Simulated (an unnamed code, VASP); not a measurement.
## ZrInS3: VASP beside the unnamed code

The input INCAR:

```
ALGO     = Normal         # electronic algorithm
EDIFF    = 1E-6           # SCF threshold, eV
EDIFFG   = -0.04          # ionic threshold
ENCUT    = 600            # plane-wave cutoff, eV
GGA      = PE             # functional
IBRION   = 2              # ionic algorithm
ISIF     = 3              # what is computed and relaxed
ISMEAR   = 0              # smearing method
LASPH    = T              # aspherical terms in the spheres
LCHARG   = F              # write CHGCAR
LREAL    = F              # projectors in reciprocal space
LWAVE    = F              # write WAVECAR
NELM     = 100            # most SCF steps
NSW      = 90             # ionic steps
PREC     = Accurate       # precision mode
SIGMA    = 0.1            # smearing width, eV
```

Contents of KPOINTS:

```
k-points
0
Gamma
  4 4 4
```

File POSCAR:

```
ZrInS3
1.0
    4.3986809100      0.0000000000      0.0000000000
    0.0000000000      4.3986809100      0.0000000000
    0.0000000000      0.0000000000      5.5658917000
Zr In S
1 1 3
Direct
    0.0000000000      0.0000000000      0.0000000000
    0.5000000000      0.5000000000      0.6620000000
    0.5000000000      0.5000000000      0.1059000000
    0.0000000000      0.5000000000      0.5000000000
    0.5000000000      0.0000000000      0.5000000000
```

Input for the unnamed code:

```yaml
crystal:
  lattice:
    - [4.39868091, 0.0, 0.0]
    - [0.0, 4.39868091, 0.0]
    - [0.0, 0.0, 5.5658917]
  atoms:
    - { symbol: Zr, position: [0.0, 0.0, 0.0] }
    - { symbol: In, position: [0.5, 0.5, 0.662] }
    - { symbol: S, position: [0.5, 0.5, 0.1059] }
    - { symbol: S, position: [0.0, 0.5, 0.5] }
    - { symbol: S, position: [0.5, 0.0, 0.5] }
basis:
  ecutwfc: 420
kpoints:
  mp_grid: { grid: [4, 4, 4] }
hamiltonian:
  xc: pbe
scf:
  occupations: { method: gaussian, width: 0.1 }
  lower_state_search: "off"
output:
  forces: true
  stress: true
  eigenvalues: true
relax:
  adjacent_minimum: "off"
  f_tol: 0.04
  max_steps: 70
  cell: { stress_tol: 0.4 }
```

Change from the starting cell: species swapped into the NdBPt3 type (P4mm, No. 99).

Alike in both runs: task relaxation of cell and atoms; functional PBE; k mesh 4 × 4 × 4; occupations gaussian, width 0.1 eV; no spin polarisation.

|  | VASP | unnamed code |
| --- | --- | --- |
| version | VASP 6.6.1 | unnamed code |
| potentials or method | VASP PAW PBE potentials, release 64 (Zr_sv, In_d, S), cutoff 600 eV | scalar-relativistic, plane waves, PAW |
| valence electrons in the cell | 43 | 43 |

```tsv
	VASP	unnamed code	unnamed code less VASP
gap on the k mesh at the Fermi level, each at its own relaxed structure (eV)	none	none	-
relaxed volume (Å³/atom)	25.14	25.09	-0.046
relaxed cell length with the largest relative difference (Å)	6.512	6.493	-0.0189
```

A gap of «none» marks a metal or a gap that the smearing closes.

Noted on VASP's run: the volume moved by over 15 %.

How long it took:

- unnamed code: 34 s of wall time on 1 thread of an AMD EPYC 9R45 (Zen 5), started by `dft run input.yaml --threads 1 --pin off --max-ram 2560MiB --backend cpu --events-out ev --progress --plain --runs-dir out`.

Each time is that of a single run on a host shared with other jobs, which can slow it. The unnamed code's time covers its whole relaxation, of 13 steps. The unnamed code was a development build. These times show the scale of the cost.
